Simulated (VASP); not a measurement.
The system is LaSc.

```
Sc La
1.0
     3.48629    0.00000    0.00000
    -1.74315    3.01922    0.00000
     0.00000    0.00000    8.61724
Sc La
2 2
Direct
  0.33330 0.66670 0.25000
  0.66660 0.33330 0.75000
  0.00000 0.00000 0.00000
  0.00000 0.00000 0.50000
```

| Item | Value |
| --- | --- |
| Program | VASP 6.6.1 |
| Task | relaxation of cell and atoms |
| Functional | LDA |
| Potentials or basis | VASP PAW LDA potentials, release 64 (Sc_sv, La) |
| Cutoff | 600 eV |
| k mesh | 6 × 6 × 2 |
| Occupations | fermi-dirac, width 0.1 eV |
| Spin | no spin polarisation |

At the start: pressure 9.8 GPa; volume 22.68 Å³/atom.

Task: How do energy, volume and symmetry change on relaxing?

Result: Over 9 steps the energy falls by 365.6 meV/atom and the volume is 26.63 Å³/atom (+17.4 %); space group P6_3/mmc (No. 194, to 0.1 Å) before and after.

The path:
| step | energy change (eV) | largest force (eV/Å) | pressure (GPa) | volume (Å³) |
| --- | --- | --- | --- | --- |
| 1 | 0.0000 | 0.0002 | 9.84 | 90.70 |
| 2 | -1.3468 | 0.0002 | -1.05 | 109.35 |
| 3 | -1.3584 | 0.0002 | -2.82 | 115.49 |
| 4 | -1.3707 | 0.0002 | -2.19 | 113.10 |
| 5 | -1.4597 | 0.0002 | -0.48 | 107.87 |
| 6 | -1.4622 | 0.0002 | -0.10 | 106.93 |
| 7 | -1.4622 | 0.0002 | -0.07 | 106.81 |
| 8 | -1.4623 | 0.0001 | 0.00 | 106.60 |
| 9 | -1.4623 | 0.0002 | 0.02 | 106.51 |

Final structure:
```
Sc La
1.0
     3.40260    0.00000    0.00000
    -1.70130    2.94668    0.00000
     0.00000    0.00000   10.62304
Sc La
2 2
Direct
  0.33330 0.66669 0.25000
  0.66661 0.33331 0.75000
  0.00000 0.00000 0.00000
  0.00000 0.00000 0.50000
```

Caveat: the k points lie up to 0.36 Å⁻¹ apart in the final cell, too coarse for converged energies and pressures of a metal; the volume moved by over 15 % at a fixed basis, so the end points are rough.

Timing: the LDA cell relaxation behind this (4 atoms in its input) took 16 min of wall time on one MPI rank of Intel Xeon 8259CL. Launch command: `mpirun -np 1 vasp_std > vasp.out`. The host was shared with other jobs, which can slow a run.
